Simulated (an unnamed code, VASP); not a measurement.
## BaNa3 in VASP and in the unnamed code

File INCAR:

```
  PREC = Accurate
  ENCUT = 600
  EDIFF = 1E-7
  ISMEAR = 0
  SIGMA = 0.1
  LREAL = F
  LASPH = T
  NELM = 80
  ALGO = Fast
  ISIF = 3
  LWAVE = F
  LCHARG = F
  GGA = PE
  IBRION = 2
  NSW = 90
  EDIFFG = -0.04
```

File KPOINTS:

```
Automatic mesh
0
Gamma
  3 3 4
```

Contents of POSCAR:

```
BaNa3
1.0
    6.7135980242      0.0000000000      0.0000000000
   -3.3567990121      5.8141464397      0.0000000000
    0.0000000000      0.0000000000      5.8565726563
Na Ba
6 2
Direct
    0.3788362855      0.0000000000      0.2500000000
    0.0000000000      0.3788362855      0.2500000000
    0.6211637145      0.6211637145      0.2500000000
    0.6211637145      0.0000000000      0.7500000000
    0.3788362855      0.3788362855      0.7500000000
    0.0000000000      0.6211637145      0.7500000000
    0.0000000000      0.0000000000      0.0000000000
    0.0000000000      0.0000000000      0.5000000000
```

Input for the unnamed code:

```yaml
crystal:
  lattice:
    - [6.7135980242, 0.0, 0.0]
    - [-3.3567990121, 5.8141464397, 0.0]
    - [0.0, 0.0, 5.8565726563]
  atoms:
    - { symbol: Na, position: [0.3788362855, 0.0, 0.25] }
    - { symbol: Na, position: [0.0, 0.3788362855, 0.25] }
    - { symbol: Na, position: [0.6211637145, 0.6211637145, 0.25] }
    - { symbol: Na, position: [0.6211637145, 0.0, 0.75] }
    - { symbol: Na, position: [0.3788362855, 0.3788362855, 0.75] }
    - { symbol: Na, position: [0.0, 0.6211637145, 0.75] }
    - { symbol: Ba, position: [0.0, 0.0, 0.0] }
    - { symbol: Ba, position: [0.0, 0.0, 0.5] }
basis:
  ecutwfc: 420
kpoints:
  mp_grid: { grid: [3, 3, 4] }
hamiltonian:
  xc: pbe
scf:
  occupations: { method: gaussian, width: 0.1 }
  lower_state_search: "off"
output:
  forces: true
  stress: true
  eigenvalues: true
relax:
  adjacent_minimum: "off"
  f_tol: 0.04
  max_steps: 70
  cell: { stress_tol: 0.4 }
```

Alike in both runs: task relaxation of cell and atoms; functional PBE; k mesh 3 × 3 × 4; occupations gaussian, width 0.1 eV; no spin polarisation.

```csv
,VASP,unnamed code
version,VASP 6.6.1,unnamed code
potentials or method,"VASP PAW PBE potentials, release 64 (Na_pv, Ba_sv), cutoff 600 eV","scalar-relativistic, plane waves, PAW"
valence electrons in the cell,62,74
```

The unnamed code gave:

| Quantity | Value |
| --- | --- |
| gap on the k mesh at the Fermi level, each at its own relaxed structure (eV) | none |
| relaxed volume (Å³/atom) | 46.26 |
| relaxed length of the cell vector where the two differ most in proportion (Å) | 7.170 |

Question: What did VASP give for the same quantities?

Answer: gap on the k mesh at the Fermi level, each at its own relaxed structure (eV): none; relaxed volume (Å³/atom): 45.89; relaxed length of the cell vector where the two differ most in proportion (Å): 7.126.

A gap of «none» marks a metal or a gap that the smearing closes. VASP's potentials hold 62 valence electrons a cell and the unnamed code's 74, so a difference there can come from the potentials and not from the codes.

The k mesh is coarse, so the values compare programs but aren't converged. Spin-orbit coupling is off throughout. Noted on VASP's run: the volume moved by over 15 %.

How long it took:

|  | VASP | unnamed code |
| --- | --- | --- |
| wall time | not given | 178 s |
| run on | 1 core | 1 thread |
| processor | Intel Xeon Platinum 8488C (Sapphire Rapids) | Intel Xeon Platinum 8259CL (Skylake/Cascade Lake) |
| launch command | `mpirun -np 1 vasp_std > vasp.out` | `dft run input.yaml --threads 1 --pin off --max-ram 2560MiB --backend cpu --events-out ev --progress --plain --runs-dir out` |

Each run was timed once on a host shared with other jobs, which can slow it. The unnamed code's time covers its whole relaxation, of 13 steps. The unnamed code was a development build.
